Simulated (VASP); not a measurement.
Runs of VASP 6.6.1 on BP. The structure is that of space group F-43m (No. 216), or close to it. The cells are those of the table. 

```tsv
cell	gap on the mesh (eV)	pressure (GPa)	largest force (eV/Å)
a = 3.209, b = 3.193 Å, angles 60.2, 60.3, 60.2°, 2 atoms	(a)	-0.6	0.07
a = 3.209, b = 3.177 Å, angles 60.3, 60.7, 60.3°, 2 atoms	1.39	-0.6	0.14
a = 3.209, b = 3.217 Å, angles 59.9, 59.8, 59.9°, 2 atoms	1.44	-0.7	0.03
a = 3.209, b = 3.213 Å, angles 60.0°, 2 atoms	1.44	-0.7	0.02
a = 3.209, b = 3.233 Å, angles 59.8, 59.5, 59.8°, 2 atoms	1.41	-0.6	0.10
```

Alike in all rows: task single point; level r2SCAN; potentials or basis VASP PAW PBE potentials, release 64 (B, P); no spin polarisation; k mesh 10 × 10 × 10; cutoff (eV) 520; smearing gaussian 0.05 eV.

Q: Estimate the missing entries.

A: (a) 1.43.

Caveats: the PAW data sets were made with another functional, which shifts forces and pressure a little.

A k mesh can miss the band edges.

Time and hardware: 5 timed runs behind this (r2SCAN single point; inputs of 2 atoms) took 1.8 to 2.7 min of wall time each (median 2.2 min), on one MPI rank of Intel Xeon Platinum 8175M (Skylake/Cascade Lake). The hosts were shared with other jobs, which can slow a run.
